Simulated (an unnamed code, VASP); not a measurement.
**Two plane-wave programs on Y**

```xyz
2
Lattice="3.6571 0.0000 0.0000 -1.8286 3.1671 0.0000 0.0000 0.0000 5.6741" Properties=species:S:1:pos:R:3 pbc="T T T"
Y     0.0000    2.1114    1.4185
Y     1.8286    1.0557    4.2555
```

Alike in both runs: functional PBE; k mesh 15 × 15 × 8; occupations gaussian, width 0.1 eV; no spin polarisation.

The unnamed code relaxed the structure, and its values are those at the end. VASP's run is a single point on that final structure, the one shown.

|  | VASP | unnamed code |
| --- | --- | --- |
| version | VASP 6.6.1 | unnamed code |
| potentials or method | VASP PAW PBE potentials, release 64 (Y_sv) | scalar-relativistic, plane waves, PAW |
| plane-wave cutoff (eV) | 520 | 420 |
| valence electrons in the cell | 22 | 22 |

```tsv
	VASP	unnamed code	unnamed code less VASP
gap on the k mesh at the Fermi level (eV)	none	none	-
pressure (GPa)	-0.1	0.0	+0.11
```

A gap of «none» marks a metal or a gap that the smearing closes. With one functional, cell and mesh, what is left measures potentials, basis and numerics.

Run times:

|  | unnamed code | VASP |
| --- | --- | --- |
| wall time | 17 s | not given |
| run on | 1 thread | 1 core |
| processor | Intel Xeon Platinum 8488C (Sapphire Rapids) | AMD EPYC 7R43 (Zen 3) |
| launch command | `dft run input.yaml --threads 1 --pin off --max-ram 2560MiB --backend cpu --events-out ev --progress --plain --runs-dir out` | `mpirun -np 1 vasp_std > vasp.out` |

Each run was timed once on a shared host, so it is rough. The unnamed code's time covers its whole relaxation, of 4 steps. The unnamed code was a development build. These times show the scale of the cost.
